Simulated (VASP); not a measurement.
# Fe (Pm-3m) in VASP: notebook

Runs on Fe. Level: BLYP. Tasks: single point.

Program: VASP 6.6.1. These are calculated values, not measurements. Logs are shortened: lines on timing, memory, paths and dates and some standing lists are left out, and cuts for length are marked.

**1. The cell of the first run**

It takes space group Pm-3m (No. 221, cubic). The conventional cell has a = 2.362 Å, b = 2.362 Å, c = 2.362 Å, α = 90.00°, β = 90.00°, γ = 90.00°. Fe (site symmetry m-3m) has 6 Fe at 2.36 Å within 3.1 Å.

**2. Single point, BLYP (volume scaled by 1.08)**

INCAR reads:

```
PREC = Accurate ; ENCUT = 520
EDIFF = 1E-7 ; ISMEAR = -1
SIGMA = 0.1 ; LREAL = F
LASPH = T ; NELM = 60
ALGO = Normal ; ISIF = 2
LWAVE = F ; LCHARG = F
GGA = B5 ; ALDAX = 1.0
AGGAX = 1.0 ; AGGAC = 1.0
ALDAC = 0.0 ; NBANDS = 10
```

KPOINTS reads:

```
regular mesh
0
Gamma
  15 15 15
```

POSCAR reads:

```
Fe
1.0
    2.3616687626      0.0000000000      0.0000000000
    0.0000000000      2.3616687626      0.0000000000
    0.0000000000      0.0000000000      2.3616687626
Fe
1
Direct
    0.0000000000      0.0000000000      0.0000000000
```

Potentials or basis: VASP PAW PBE potentials, release 64 (Fe).

Command:

```
$ cat potpaw_PBE.64/Fe/POTCAR > POTCAR
$ mpirun -np 1 vasp_std > vasp.out
```

OUTCAR:

```text
PREC = Accurate
   ENCUT = 520
   EDIFF = 1E-7
   ISMEAR = -1
   LREAL = F
   LASPH = T
   NELM = 60
   ISIF = 2
   GGA = B5

 ion  position               nearest neighbor table
   1  0.000  0.000  0.000-

  LATTYP: Found a simple cubic cell.
 ALAT       =     2.3616687626

  Lattice vectors:

 A1 = (   2.3616687626,   0.0000000000,   0.0000000000)
 A2 = (   0.0000000000,   2.3616687626,   0.0000000000)
 A3 = (   0.0000000000,   0.0000000000,   2.3616687626)

Analysis of symmetry for initial positions (statically):
=====================================================================
 Subroutine PRICEL returns:
 Original cell was already a primitive cell.

 Routine SETGRP: Setting up the symmetry group for a
 simple cubic supercell.

 Subroutine GETGRP returns: Found 48 space group operations
 (whereof 48 operations were pure point group operations)
 out of a pool of 48 trial point group operations.

The static configuration has the point symmetry O_h .

Analysis of symmetry for dynamics (positions and initial velocities):
=====================================================================
 Subroutine PRICEL returns:
 Original cell was already a primitive cell.

 Routine SETGRP: Setting up the symmetry group for a
 simple cubic supercell.

 Subroutine GETGRP returns: Found 48 space group operations
 (whereof 48 operations were pure point group operations)
 out of a pool of 48 trial point group operations.

The dynamic configuration has the point symmetry O_h .

 Subroutine INISYM returns: Found 48 space group operations
 (whereof 48 operations are pure point group operations),
 and found     1 'primitive' translations

----------------------------------------------------------------------------------------

                                     Primitive cell

  volume of cell :      13.1722

  direct lattice vectors                    reciprocal lattice vectors
     2.361668763  0.000000000  0.000000000     0.423429405  0.000000000  0.000000000
     0.000000000  2.361668763  0.000000000     0.000000000  0.423429405  0.000000000
     0.000000000  0.000000000  2.361668763     0.000000000  0.000000000  0.423429405

  length of vectors
     2.361668763  2.361668763  2.361668763     0.423429405  0.423429405  0.423429405

  position of ions in fractional coordinates (direct lattice)
     0.000000000  0.000000000  0.000000000

  ion indices of the primitive-cell ions
   primitive index   ion index
                 1           1

----------------------------------------------------------------------------------------

 KPOINTS: regular mesh

Automatic generation of k-mesh.
 Grid dimensions read from file:
 generate k-points for:   15   15   15

 Generating k-lattice:

  Cartesian coordinates                     Fractional coordinates (reciprocal lattice)
     0.028228627  0.000000000  0.000000000     0.066666667  0.000000000  0.000000000
     0.000000000  0.028228627  0.000000000     0.000000000  0.066666667  0.000000000
     0.000000000  0.000000000  0.028228627     0.000000000  0.000000000  0.066666667

  Length of vectors
     0.028228627  0.028228627  0.028228627

  Shift w.r.t. Gamma in fractional coordinates (k-lattice)
     0.000000000  0.000000000  0.000000000

 Subroutine IBZKPT returns following result:
 ===========================================

 Found    120 irreducible k-points:

 Following reciprocal coordinates:
            Coordinates               Weight
  0.000000  0.000000  0.000000      1.000000
  0.066667  0.000000  0.000000      6.000000
  0.133333  0.000000  0.000000      6.000000
  0.200000  0.000000  0.000000      6.000000
  0.266667  0.000000  0.000000      6.000000
  0.333333  0.000000  0.000000      6.000000
[... 16 lines left out ...]
  0.266667  0.200000  0.000000     24.000000
  0.333333  0.200000  0.000000     24.000000
 [... further k-points ...]
   k-points           NKPTS =    120   k-points in BZ     NKDIM =    120   number of bands    NBANDS=     10
   number of dos      NEDOS =    301   number of ions     NIONS =      1
   total plane-waves  NPLWV =   5832
   dimension x,y,z NGX =    18 NGY =   18 NGZ =   18
   dimension x,y,z NGXF=    36 NGYF=   36 NGZF=   36
   ions per type =               1
   NGX,Y,Z   is equivalent  to a cutoff of  12.67, 12.67, 12.67 a.u.
   NGXF,Y,Z  is equivalent  to a cutoff of  25.34, 25.34, 25.34 a.u.
 SYSTEM =  unknown system
   PREC   = accura    normal or accurate (medium, high low for compatibility)
   ISTART =      0    job   : 0-new  1-cont  2-samecut
   ICHARG =      2    charge: 1-file 2-atom 10-const
   ISPIN  =      1    spin polarized calculation?
   LNONCOLLINEAR =      F non collinear calculations
   LSORBIT =      F    spin-orbit coupling
   LASPH  =      T    aspherical Exc in radial PAW
   ENCUT  =  520.0 eV  38.22 Ry    6.18 a.u.   4.39  4.39  4.39*2*pi/ulx,y,z
   NELM   =     60;   NELMIN=  2; NELMDL= -5     # of ELM steps
   EDIFF  = 0.1E-06   stopping-criterion for ELM
   LREAL  =      F    real-space projection
   EDIFFG = 0.1E-05   stopping-criterion for IOM
   NSW    =      0    number of steps for IOM
   IBRION =     -1    ionic relax: 0-MD 1-quasi-New 2-CG
   NFREE  =      0    steps in history (QN), initial steepest desc. (CG)
   ISIF   =      2    stress and relaxation
   ISYM   =      2    0-nonsym 1-usesym 2-fastsym
   POTIM  = 0.5000    time-step for ionic-motion
   TEBEG  =    0.0;   TEEND  =   0.0 temperature during run
   PSTRESS=    0.0 pullay stress
   NELECT =       8.0000    total number of electrons
   NUPDOWN=      -1.0000    fix difference up-down
   EMIN   =  10.00;   EMAX   =-10.00  energy-range for DOS
   EFERMI =   0.00;   METHOD = LEGACY
   ISMEAR =    -1;   SIGMA  =   0.10  broadening in eV -4-tet -1-fermi 0-gaus
   EFERMI_NEDOS =   21; number of points for ismear=-14 and -15
   IALGO  =     38    algorithm
   IMIX   =      4    mixing-type and parameters
     AMIX     =   0.40;   BMIX     =  1.00
     AMIX_MAG =   1.60;   BMIX_MAG =  1.00
  volume/ion in A,a.u.               =      13.17        88.89
  Fermi-wavevector in a.u.,A,eV,Ry     =   1.386391  2.619900 26.151499  1.922081
  Thomas-Fermi vector in A             =   2.510712
   LORBIT       =      0    0 simple, 1 ext, 2 COOP (PROOUT), +10 PAW based schemes
   GGA     = B5    functional components
   LHFCALC =     F    Hartree Fock is set to
   AEXX    =    0.0000 exact exchange contribution
   IVDW    =     0    specifies the selected vdW correction
   LEPSILON=     F    determine dielectric tensor
   LRPA    =     F    only Hartree local field effects (RPA)
 non-spin polarized calculation
  energy-cutoff  :      520.00
  volume of cell :       13.17
 maximum number of plane-waves:       370
 NGX is ok and might be reduce to    18
   NGX =  9   NGY =  9   NGZ =  9

 number of electron       8.0000003 magnetization

 Free energy of the ion-electron system (eV)
  ---------------------------------------------------
  ext. energy  EPLUGINS =         0.00000000
  ---------------------------------------------------
  free energy    TOTEN  =        -6.24031469 eV

  energy without entropy =       -6.14846772  energy(sigma->0) =       -6.19439121

 E-fermi :   5.0639     XC(G=0): -11.6021

 val. band max:        5.0438948857   @ k =   0.4000   0.2667   0.2000
 cond. band min:       5.0710171902   @ k =   0.2667   0.0667   0.0000
 fundamental gap:      0.0271223045
 Fermi energy:         5.0639056096

 k-point     1 :       0.0000    0.0000    0.0000
  band No.  band energies     occupation
      1      -2.3488      2.00000
      2       1.8434      2.00000
      3       1.8434      2.00000
      4       5.8824      0.00056
      5       5.8824      0.00056
      6       5.8824      0.00056
      7      24.3306      0.00000
      8      24.3306      0.00000
      9      24.3306      0.00000
     10      28.2706      0.00000

 k-point     2 :       0.0667    0.0000    0.0000
  band No.  band energies     occupation
      1      -2.2176      2.00000
      2       1.8652      2.00000
      3       1.9155      2.00000
      4       5.8190      0.00105
      5       5.8190      0.00105
      6       5.8875      0.00053
      7      22.7903      0.00000
      8      24.5144      0.00000
      9      24.5144      0.00000
     10      28.2720      0.00000

 k-point     3 :       0.1333    0.0000    0.0000
  band No.  band energies     occupation
      1      -1.8337      2.00000
      2       1.9273      2.00000
      3       2.1258      2.00000
      4       5.6432      0.00608
      5       5.6432      0.00608
      6       5.9017      0.00046
      7      20.2075      0.00000
      8      25.0522      0.00000
      9      25.0522      0.00000
     10      28.2758      0.00000

 k-point     4 :       0.2000    0.0000    0.0000
  band No.  band energies     occupation
      1      -1.2282      2.00000
      2       2.0201      2.00000
      3       2.4569      2.00000
      4       5.3934      0.07151
      5       5.3934      0.07151
      6       5.9228      0.00037
      7      17.6063      0.00000
      8      25.9079      0.00000
      9      25.9079      0.00000
     10      28.2815      0.00000
[... 222 lines left out ...]
 k-point    22 :       0.2000    0.2000    0.0000
  band No.  band energies     occupation
      1      -0.1995      2.00000
      2       2.3784      2.00000
      3       2.9069      2.00000
      4       4.9439      1.53720
      5       5.3998      0.06723
      6       5.5122      0.02236
      7      17.9209      0.00000
      8      19.6395      0.00000
      9      27.4215      0.00000
     10      29.7221      0.00000

 k-point    23 :       0.2667    0.2000    0.0000
  band No.  band energies     occupation
      1       0.4625      2.00000
      2       2.4980      2.00000
      3       3.2711      2.00000
      4       4.8440      1.80038
      5       5.1815      0.47174
      6       5.5039      0.02426
      7      15.9752      0.00000
      8      19.9433      0.00000
      9      28.5067      0.00000
     10      29.9096      0.00000

 k-point    24 :       0.3333    0.2000    0.0000
  band No.  band energies     occupation
      1       1.1380      2.00000
      2       2.5780      2.00000
      3       3.4649      2.00000
      4       4.9448      1.53380
      5       5.1573      0.56421
      6       5.5333      0.01814
      7      13.7833      0.00000
      8      20.8810      0.00000
      9      28.9211      0.00000
     10      29.8138      0.00000

 [... further k-points ...]
[... 5 lines left out ...]
  --------------------------------------------------------------------------------------
  -------------------------------------------------------------------------------------
  Total       -0.9783253     -0.9783253     -0.9783253      0.0000000      0.0000000     -0.0000000
  in kB     -118.9972408   -118.9972408   -118.9972408      0.0000000      0.0000000     -0.0000000
  external PRESSURE =    -118.9972408 kB  Pullay stress =       0.0000000 kB

 VOLUME and BASIS-vectors are now :
 -----------------------------------------------------------------------------
  energy-cutoff  :      520.00
  volume of cell :       13.17
      direct lattice vectors                 reciprocal lattice vectors
     2.361668763  0.000000000  0.000000000     0.423429405  0.000000000  0.000000000
     0.000000000  2.361668763  0.000000000     0.000000000  0.423429405  0.000000000
     0.000000000  0.000000000  2.361668763     0.000000000  0.000000000  0.423429405

 POSITION                                       TOTAL-FORCE (eV/Angst)
 -----------------------------------------------------------------------------------
      0.00000      0.00000      0.00000         0.000000      0.000000      0.000000
 -----------------------------------------------------------------------------------
    total drift:                               -0.000000      0.000000      0.000000

  FREE ENERGIE OF THE ION-ELECTRON SYSTEM (eV)
  ---------------------------------------------------
  free  energy   TOTEN  =        -6.2403146942 eV

  energy  without entropy=       -6.1484677193  energy(sigma->0) =       -6.19439121
```

Wall time 7 s (1 thread of Intel Xeon 6975P-C (Granite Rapids), shared host); peak memory 0.12 GiB.

Results:

| Quantity | Value |
| --- | --- |
| Free energy | -6.2403 eV |
| Pressure | -11.9 GPa |
| Band gap on the k mesh | zero (band 4 reaches 6.77 eV, above the bottom of band 5 at 4.50 eV) |

Caveat: the cell differs from its parent crystal (volume scaled by 1.08); the PAW data sets were made with another functional, which shifts forces and pressure a little; the run has no spin polarisation.

**3. Single point, BLYP (volume scaled by 1.12)**

INCAR reads:

```
SYSTEM = Fe
AGGAC = 1.0
AGGAX = 1.0
ALDAC = 0.0
ALDAX = 1.0
ALGO = Normal
EDIFF = 1E-6
ENCUT = 520
GGA = B5
ISIF = 2
ISMEAR = -1
LASPH = .TRUE.
LCHARG = .FALSE.
LREAL = .FALSE.
LWAVE = .FALSE.
NBANDS = 10
NELM = 60
PREC = Accurate
SIGMA = 0.1
```

KPOINTS reads:

```
k-points
0
G
  15 15 15
  0 0 0
```

POSCAR reads:

```
Fe
1.0
    2.3904724399      0.0000000000      0.0000000000
    0.0000000000      2.3904724399      0.0000000000
    0.0000000000      0.0000000000      2.3904724399
Fe
1
Direct
    0.0000000000      0.0000000000      0.0000000000
```

Potentials or basis: VASP PAW PBE potentials, release 64 (Fe).

Command:

```
$ cat potpaw_PBE.64/Fe/POTCAR > POTCAR
$ mpirun -np 1 vasp_std > vasp.out
```

Run time: 7 s. Hardware: 1 thread of Intel Xeon 6975P-C (Granite Rapids), shared host; peak memory 0.12 GiB.

The run converged. Its results:

```
Free energy            : -6.1977 eV
Pressure               : -16.0 GPa
Band gap on the k mesh : zero (band 4 reaches 6.35 eV, above the bottom of band 5 at 4.19 eV)
```

Levels at points of the mesh, in eV from the Fermi level:
```csv
k point,band 2,band 3,band 4,band 5,band 6,band 7
"(0.00, 0.00, 0.00)",-3.06,-3.06,0.78,0.78,0.78,18.83
```

Caveat: the cell differs from its parent crystal (volume scaled by 1.12); the PAW data sets were made with another functional, which shifts forces and pressure a little; the run has no spin polarisation. Spin polarisation is off, so any magnetic state and its effect on volume and gap are missing.

**4. Single point, BLYP, collinear spin, ferromagnetic start**

This run uses another cell than the first one, of 13.93 Å³/atom, 1.058 times its volume.

INCAR reads:

```
SYSTEM = Fe
  PREC = Accurate
  ENCUT = 520
  EDIFF = 1E-7
  ISMEAR = -1
  SIGMA = 0.05
  LREAL = .FALSE.
  LASPH = .TRUE.
  NELM = 150
  ALGO = Normal
  ISIF = 2
  LWAVE = .FALSE.
  LCHARG = .FALSE.
  ISPIN = 2
  MAGMOM = 2.5
  LORBIT = 11
  LMAXMIX = 4
  GGA = B5
  ALDAX = 1.0
  AGGAX = 1.0
  AGGAC = 1.0
  ALDAC = 0.0
  NBANDS = 14
```

KPOINTS reads:

```
regular mesh
0
G
  13 13 13
  0 0 0
```

POSCAR reads:

```
Fe
1.0
    2.4063866513      0.0000000000      0.0000000000
    0.0000000000      2.4063866513      0.0000000000
    0.0000000000      0.0000000000      2.4063866513
Fe
1
Direct
    0.0000000000      0.0000000000      0.0000000000
```

Command:

```
$ cat potpaw_PBE.64/Fe/POTCAR > POTCAR
$ mpirun -np 1 vasp_std > vasp.out
```

It used 25 s of CPU time on 1 thread of Intel Xeon 6975P-C, on a shared host.

The run converged. Its results:

* Free energy: -6.6026 eV
* Pressure: 0.0 GPa
* Net moment: 2.44 μB per cell
* Site moments: Fe +2.42 μB
* Valence electrons inside the program's atomic spheres: Fe 7.15

Levels at points of the mesh, in eV from the Fermi level:
Spin up:
| k point | band 3 | band 4 | band 5 | band 6 | band 7 | band 8 |
| --- | --- | --- | --- | --- | --- | --- |
| (0.00, 0.00, 0.00) | -3.77 | -0.65 | -0.65 | -0.65 | 18.17 | 18.17 |
Spin down:
| k point | band 1 | band 2 | band 3 | band 4 | band 5 | band 6 |
| --- | --- | --- | --- | --- | --- | --- |
| (0.00, 0.00, 0.00) | -7.15 | -2.29 | -2.29 | 2.30 | 2.30 | 2.30 |

Caveat: the PAW data sets were made with another functional, which shifts forces and pressure a little.

**5. The runs side by side**

```csv
spin,cell,k mesh,smearing,gap on the mesh (eV),pressure (GPa)
off,"a = 2.362 Å, 1 atom",15 × 15 × 15,fermi-dirac 0.1 eV,none,-11.9
off,"a = 2.390 Å, 1 atom",15 × 15 × 15,fermi-dirac 0.1 eV,none,-16.0
"collinear, ferromagnetic start","a = 2.406 Å, 1 atom",13 × 13 × 13,fermi-dirac 0.05 eV,none,0.0
```

Alike in all rows: task single point; level BLYP; potentials or basis VASP PAW PBE potentials, release 64 (Fe); cutoff (eV) 520.

Caveats: the PAW data sets were made with another functional, which shifts forces and pressure a little.

Total energies depend on the potentials used, so only differences within one code and one set of settings carry meaning.
